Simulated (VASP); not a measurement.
Runs of VASP 6.6.1 on KTaO3. The structure is that of space group Pm-3m (No. 221), or close to it. The cells are those of the table. 

```tsv
task	cell	k mesh	cutoff (eV)	gap on the mesh (eV)	pressure (GPa)
electric field gradients	a = 3.988 Å, 5 atoms	6 × 6 × 6	520	2.08	0.3
electric field gradients	a = 3.988 Å, 5 atoms	4 × 4 × 4	520	2.07	0.3
electric field gradients	a = 3.988 Å, 5 atoms	3 × 3 × 3	520	(b)	0.6
relaxation of the atoms	atoms relaxed from a = 3.962 Å, 5 atoms	6 × 6 × 6	520	2.12	4.6
single point	a = 3.962 Å, 5 atoms	6 × 6 × 6	600	(a)	4.5
```

Alike in all rows: level PBEsol; potentials or basis VASP PAW PBE potentials, release 64 (K_sv, Ta_pv, O); no spin polarisation; smearing fermi-dirac 0.02 eV.

Task: Fill in the values left out.

Result: (a) 2.13; (b) 2.30.

Caveats: some runs use coarse meshes; the PAW data sets were made with another functional, which shifts forces and pressure a little; spin-orbit coupling is left out, which moves the levels of the heavy elements; an odd mesh through Γ misses points on the zone boundary, where band edges can lie (at least some runs); the relaxation stopped at its first step, so nothing moved (at least some runs); the cell stands under pressure (at least some runs).

A k mesh can miss the band edges, and the runs leave out spin-orbit coupling on Ta.

Run times: 5 timed runs behind this (inputs of 5 atoms) needed 25 to 80 s of wall time each (median 46 s), on one MPI rank of Intel Xeon 8259CL or virtual AMD Turin. Of these: PBEsol relaxation, 27 s; PBEsol single point, 60 s. Launch command: `mpirun -np 1 vasp_std > vasp.out`. This isn't a like-for-like benchmark. The hosts were shared with other jobs.
